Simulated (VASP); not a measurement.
A run of VASP 6.6.1 is set up as follows.

File POSCAR:

```
Be
1.0
    2.2645998697      0.0000000000      0.0000000000
   -1.1322999349      1.9612010165      0.0000000000
    0.0000000000      0.0000000000      3.5612588026
Be
2
Direct
    0.3333333333      0.6666666667      0.2500000000
    0.6666666667      0.3333333333      0.7500000000
```

The input INCAR.step1:

```
SYSTEM = Be
PREC = Accurate
ENCUT = 520
ISMEAR = 1
SIGMA = 0.2
LREAL = .False.
LASPH = .True.
NELM = 60
NBANDS = 9
GGA = PE
ALGO = Normal
EDIFF = 1E-4
LWAVE = .True.
LCHARG = .False.
```

Contents of INCAR.step2:

```
SYSTEM = Be
PREC = Accurate
ENCUT = 520
EDIFF = 1E-6
ISMEAR = 1
SIGMA = 0.2
LREAL = .False.
LASPH = .True.
NELM = 60
ALGO = Normal
ISIF = 2
LWAVE = .False.
LCHARG = .False.
METAGGA = R2SCAN
LMIXTAU = .True.
NBANDS = 9
ISTART = 1
```

The input KPOINTS:

```
Automatic mesh
0
Gamma
  16 16 9
  0 0 0
```

Potentials or basis: VASP PAW PBE potentials, release 64 (Be).

Launch:

```bash
$ cat potpaw_PBE.64/Be/POTCAR > POTCAR
$ cp INCAR.step1 INCAR
$ mpirun -np 1 vasp_std > vasp.out
$ cp INCAR.step2 INCAR
$ mpirun -np 1 vasp_std > vasp.out
```

**Question.** Estimate the band gap on the k mesh.

**Answer.** Zero (bands 2 and 3 overlap by 1.70 eV).

**Question.** What does it give for the pressure?

**Answer.** 0.2 GPa.

Caveat: the PAW data sets were made with another functional, which shifts forces and pressure a little.

The r2SCAN single point behind this (2 atoms in its input) took 64 s on one MPI rank of Intel Xeon Platinum 8488C (Sapphire Rapids). The host was shared, so the time is rough.
